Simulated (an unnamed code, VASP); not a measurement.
## One calculation of Ir3C, two programs

The input INCAR:

```
SYSTEM = Ir3C
ALGO = Normal
DIPOL = 0.5 0.5 0.360
EDIFF = 1E-6
ENCUT = 520
IDIPOL = 3
ISIF = 2
ISMEAR = 0
ISPIN = 2
LASPH = .TRUE.
LCHARG = .FALSE.
LDIPOL = .TRUE.
LMAXMIX = 4
LORBIT = 11
LREAL = .FALSE.
LWAVE = .FALSE.
MAGMOM = 0 0 0 2
NBANDS = 28
NELM = 150
PREC = Accurate
SIGMA = 0.1
```

KPOINTS

```
k-points
0
G
  12 12 1
  0 0 0
```

File POSCAR:

```
Ir3C
1.0
    2.6946510889      0.0000000000      0.0000000000
   -1.3473255444      2.3336362973      0.0000000000
    0.0000000000      0.0000000000     21.2769546740
Ir C
3 1
Direct
    0.6666666667      0.3333333333      0.1879968286
    0.3333333333      0.6666666667      0.2885049938
    0.0000000000      0.0000000000      0.3890103072
    0.8888888889     -0.8888888889      0.5737171913
```

Input for the unnamed code:

```yaml
crystal:
  lattice:
    - [2.6946510889, 0.0, 0.0]
    - [-1.3473255444, 2.3336362973, 0.0]
    - [0.0, 0.0, 21.276954674]
  atoms:
    - { symbol: Ir, position: [0.6666666667, 0.3333333333, 0.1879968286] }
    - { symbol: Ir, position: [0.3333333333, 0.6666666667, 0.2885049938] }
    - { symbol: Ir, position: [0.0, 0.0, 0.3890103072] }
    - { symbol: C, position: [0.8888888889, -0.8888888889, 0.5737171913], spin: 2.0 }
basis:
  ecutwfc: 420
kpoints:
  mp_grid: { grid: [12, 12, 1] }
hamiltonian:
  xc: lda
  pseudopotentials: { kind: paw, paw: { folder: soft_1 } }
scf:
  occupations: { method: gaussian, width: 0.1 }
output:
  forces: true
  eigenvalues: true
  populations: true
magnetization:
  spin_polarized: true
efield:
  axis: 3
  dipole_correction: true
  ramp_width: 0.04
```

Alike in both runs: task single point; functional LDA; k mesh 12 × 12 × 1; occupations gaussian, width 0.1 eV; collinear spin.

|  | VASP | unnamed code |
| --- | --- | --- |
| version | VASP 6.6.1 | unnamed code |
| potentials or method | VASP PAW LDA potentials, release 64 (Ir, C) | scalar-relativistic, plane waves, PAW |
| plane-wave cutoff (eV) | 520 | 420 |
| valence electrons in the cell | 31 | 55 |

|  | VASP | unnamed code | unnamed code less VASP |
| --- | --- | --- | --- |
| gap on the k mesh at the Fermi level (eV) | none | none | - |
| rms of the force components (eV/Å) | 0.121 | 0.086 | -0.0351 |
| net moment per atom (μB) | 0.02 | 0.02 | +0.004 |
| size of the moment on the site where the two differ most (μB) | 0.04 | 0.08 | +0.039 |

The unnamed code warns that its potentials were made for another functional, while VASP's fit it. LDA's correlation is that of Perdew and Zunger in VASP and of Perdew and Wang (1992) in the unnamed code. Site moments also hang on the region over which each program counts them. Atom by atom the forces differ by 0.052 eV/Å (rms over components). A gap of «none» marks a metal or a gap that the smearing closes. VASP's potentials hold 31 valence electrons a cell and the unnamed code's 55, so a difference there can come from the potentials and not from the codes. The unnamed code's warnings: seeded moment not kept.

Spin-orbit coupling is off throughout.

How long it took:

- unnamed code: 90 s of wall time on 1 thread of an Arm Neoverse V1, started by `dft run input.yaml --threads 1 --pin off --max-ram 3072MiB --backend cpu --events-out ev --progress --plain --runs-dir out`.

Each run was timed once on a shared host, so it is rough. A time includes anything else that the run computed. The unnamed code was a development build.
